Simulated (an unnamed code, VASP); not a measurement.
Si3Ge in VASP and in the unnamed code

```
Si Ge
1.0
     2.59668    1.49920    3.12352
    -2.59668    1.49920    3.12352
     0.00000   -2.99839    3.12352
Si Ge
3 1
Direct
  0.00000 0.00000 0.50000
  0.50000 0.00000 0.00000
  0.00000 0.50000 0.00000
  0.00000 0.00000 0.00000
```

Alike in both runs: task relaxation of cell and atoms; functional PBE; k mesh 6 × 6 × 6; occupations gaussian, width 0.1 eV; no spin polarisation.

|  | VASP | unnamed code |
| --- | --- | --- |
| version | VASP 6.6.1 | unnamed code |
| potentials or method | VASP PAW PBE potentials, release 64 (Si, Ge_d), cutoff 600 eV | scalar-relativistic, plane waves, PAW |
| valence electrons in the cell | 26 | 26 |

The unnamed code gave:

* gap on the k mesh at the Fermi level, each at its own relaxed structure (eV): none
* relaxed volume (Å³/atom): 22.88
* relaxed cell length with the largest relative difference (Å): 5.194

Task: Which values does VASP return?

Result: gap on the k mesh at the Fermi level, each at its own relaxed structure (eV): none; relaxed volume (Å³/atom): 22.74; relaxed cell length with the largest relative difference (Å): 5.186.

A gap of «none» marks a metal or a gap that the smearing closes.

Noted on VASP's run: the volume moved by over 15 %.

How long it took:

- unnamed code: 43 s of wall time on 1 thread of an Arm Neoverse V1, started by `dft run input.yaml --threads 1 --pin off --max-ram 2560MiB --backend cpu --events-out ev --progress --plain --runs-dir out`.

Each run was timed once on a host shared with other jobs, which can slow it. The unnamed code's time covers its whole relaxation, of 13 steps. The unnamed code was a development build.
